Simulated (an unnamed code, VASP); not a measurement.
## ZrO2 in VASP and in the unnamed code

```
Zr O
1.0
     0.00000    2.54458    2.54458
     2.54458    0.00000    2.54458
     2.54458    2.54458    0.00000
Zr O
1 2
Direct
  0.00000 0.00000 0.00000
  0.25000 0.25000 0.25000
  0.75000 0.75000 0.75000
```

Alike in both runs: functional r2SCAN; k mesh 8 × 8 × 8; occupations gaussian, width 0.02 eV; no spin polarisation.

The unnamed code relaxed the structure, and its values are those at the end. VASP's run is a single point on that final structure, the one shown.

```csv
,VASP,unnamed code
version,VASP 6.6.1,unnamed code
potentials or method,"VASP PAW PBE potentials, release 64 (Zr_sv, O)","scalar-relativistic, plane waves, PAW"
plane-wave cutoff (eV),660,500
valence electrons in the cell,24,24
```

|  | VASP | unnamed code | unnamed code less VASP |
| --- | --- | --- | --- |
| gap on the k mesh at the Fermi level (eV) | 3.87 | 3.89 | +0.013 |
| least direct gap on the mesh (eV) | 4.28 | 4.29 | +0.012 |
| pressure (GPa) | 0.0 | 0.0 | -0.01 |

VASP's potentials were made for PBE, not for r2SCAN. The functional is the same, so the differences come from potentials, cutoffs and numerics.

How long it took:

- unnamed code: 16 s of wall time on 1 thread of an Intel Xeon at 2.5 GHz (Skylake/Cascade Lake), started by `dft run input.yaml --threads 1 --pin off --max-ram 2560MiB --backend cpu --events-out ev --progress --plain --runs-dir out`.

Each run was timed once on a shared host, so it is rough. The unnamed code's time covers its whole relaxation, of 3 steps. The unnamed code was a development build. These times show the scale of the cost.
